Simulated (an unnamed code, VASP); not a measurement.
**NbAs in VASP and in the unnamed code**

The input INCAR:

```
ALGO = Normal
EDIFF = 1E-7
EDIFFG = -0.005
ENCUT = 600
GGA = PE
IBRION = 2
ISIF = 3
ISMEAR = -1
LASPH = T
LCHARG = F
LREAL = F
LWAVE = F
NELM = 60
NSW = 100
PREC = Accurate
SIGMA = 0.08
```

KPOINTS

```
k-points
0
Gamma
  9 9 5
```

POSCAR

```
NbAs
1.0
    4.2698503391      0.0000000000      0.0000000000
   -2.1349251695      3.6977988640      0.0000000000
    0.0000000000      0.0000000000      6.9598560527
Nb As
2 2
Direct
    0.3333333333      0.6666666667      0.0000000000
    0.6666666667      0.3333333333      0.5000000000
    0.3333333333      0.6666666667      0.3760000000
    0.6666666667      0.3333333333      0.8760000000
```

Input for the unnamed code:

```yaml
crystal:
  lattice:
    - [4.2698503391, 0.0, 0.0]
    - [-2.1349251695, 3.697798864, 0.0]
    - [0.0, 0.0, 6.9598560527]
  atoms:
    - { symbol: Nb, position: [0.3333333333, 0.6666666667, 0.0] }
    - { symbol: Nb, position: [0.6666666667, 0.3333333333, 0.5] }
    - { symbol: As, position: [0.3333333333, 0.6666666667, 0.376] }
    - { symbol: As, position: [0.6666666667, 0.3333333333, 0.876] }
kpoints:
  mp_grid: { grid: [9, 9, 5] }
scf:
  occupations: { method: fermi_dirac, width: 0.08 }
hamiltonian:
  xc: pbe
  pseudopotentials: { kind: paw }
output:
  forces: true
  stress: true
relax:
  f_tol: 0.005
  max_steps: 80
  cell: {}
```

Alike in both runs: task relaxation of cell and atoms; functional PBE; k mesh 9 × 9 × 5; occupations fermi-dirac, width 0.08 eV; no spin polarisation.

|  | VASP | unnamed code |
| --- | --- | --- |
| version | VASP 6.6.1 | unnamed code |
| potentials or method | VASP PAW PBE potentials, release 64 (Nb_sv, As) | PAW with the unnamed code's default frozen-core files, scalar-relativistic |
| plane-wave cutoff (eV) | 600 | 420 |
| valence electrons in the cell | 36 | 56 |

The unnamed code gave:

| Item | Value |
| --- | --- |
| relaxed volume (Å³/atom) | 20.93 |
| relaxed cell length with the largest relative difference (Å) | 3.400 |

What did VASP give for the same quantities?

Relaxed volume (Å³/atom): 20.91; relaxed cell length with the largest relative difference (Å): 3.397.

VASP's potentials hold 36 valence electrons a cell and the unnamed code's 56, so a difference there can come from the potentials and not from the codes.

Noted on VASP's run: the volume moved by over 15 %.
